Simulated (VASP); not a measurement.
Set up this calculation in VASP 6.6.1, as the native input.

```
Task                   : single point
Functional             : PBE
Potentials or basis    : VASP PAW PBE potentials, release 64 (Y_sv, Si, F)
Cutoff                 : 520 eV
k mesh                 : 4 × 4 × 4
Occupations            : gaussian, width 0.1 eV
Spin                   : no spin polarisation
Dipole correction      : no
Further INCAR settings : ALGO = Normal; EDIFF = 1e-06; NBANDS = 26
```

The structure of Y2Si2F lies in POSCAR:

```
Y2Si2F
1.0
    4.1656215300      0.0000000000      0.0000000000
    0.0000000000      4.1656215300      0.0000000000
    0.0000000000      0.0000000000      5.6505429600
Y Si F
2 2 1
Direct
    0.5000000000      0.5000000000      0.2399999900
    0.5000000000      0.5000000000      0.7600000100
    0.0000000000      0.5000000000      0.5000000000
    0.5000000000      0.0000000000      0.5000000000
    0.0000000000      0.0000000000      0.0000000000
```

The cell was generated, and may not be a known phase.

The input as run:

INCAR

```
ALGO = Normal
EDIFF = 1E-6
ENCUT = 520
GGA = PE
ISIF = 2
ISMEAR = 0
LASPH = T
LCHARG = T
LELF = T
LREAL = F
LVHAR = T
LWAVE = F
NBANDS = 26
NELM = 100
PREC = Accurate
SIGMA = 0.1
```

KPOINTS

```
k-points
0
Gamma
  4 4 4
```

Potentials or basis: VASP PAW PBE potentials, release 64 (Y_sv, Si, F).

The run is started by

```sh
$ cat potpaw_PBE.64/Y_sv/POTCAR potpaw_PBE.64/Si/POTCAR potpaw_PBE.64/F/POTCAR > POTCAR
$ mpirun -np 1 vasp_std > vasp.out
```

It gave:

```
Pressure               : 19.2 GPa
Largest force          : 3.091 eV/Å
Band gap on the k mesh : zero (an odd number of electrons rules out a gap without spin polarisation)
```

Caveat: the k points lie up to 0.38 Å⁻¹ apart, too coarse for converged energies and pressures of a metal; an odd number of electrons without spin polarisation forces a metal; a magnetic or distorted state may lie lower.

It took 41 s on 1 thread of AMD EPYC 7R13 Processor (Zen 3) (shared host), peak memory 0.2 GiB.
